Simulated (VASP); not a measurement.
A run of VASP 6.6.1:

INCAR

```
SYSTEM = BN
PREC = Accurate
ENCUT = 600
EDIFF = 1E-6
ISMEAR = 0
SIGMA = 0.01
LREAL = .False.
LASPH = .True.
NELM = 120
ALGO = Normal
ISIF = 2
LWAVE = .False.
LCHARG = .False.
GGA = PS
NBANDS = 16
GGA_COMPAT = .False.
```

Contents of KPOINTS:

```
regular mesh
0
Gamma
  9 9 6
  0 0 0
```

The input POSCAR:

```
BN
1.0
    2.5663988972      0.0000000000      0.0000000000
   -1.2831994486      2.2225666412      0.0000000000
    0.0000000000      0.0000000000      4.1983510509
B N
2 2
Direct
    0.3333333333      0.6666666667     -0.0003707767
    0.6666666667      0.3333333333      0.4996292233
    0.3333333333      0.6666666667      0.3743707767
    0.6666666667      0.3333333333      0.8743707767
```

Potentials or basis: VASP PAW PBE potentials, release 64 (B, N).

The run is started by

```bash
$ cat potpaw_PBE.64/B/POTCAR potpaw_PBE.64/N/POTCAR > POTCAR
$ mpirun -np 1 vasp_std > vasp.out
```

Hardware: 1 thread of Intel Xeon 8481C (shared host).

Q: Estimate the wall time of this run.

A: Run time: 17 s on 1 thread of Intel Xeon 8481C (shared host), peak memory 0.15 GiB. Counts: scf iterations 12, k points 48.
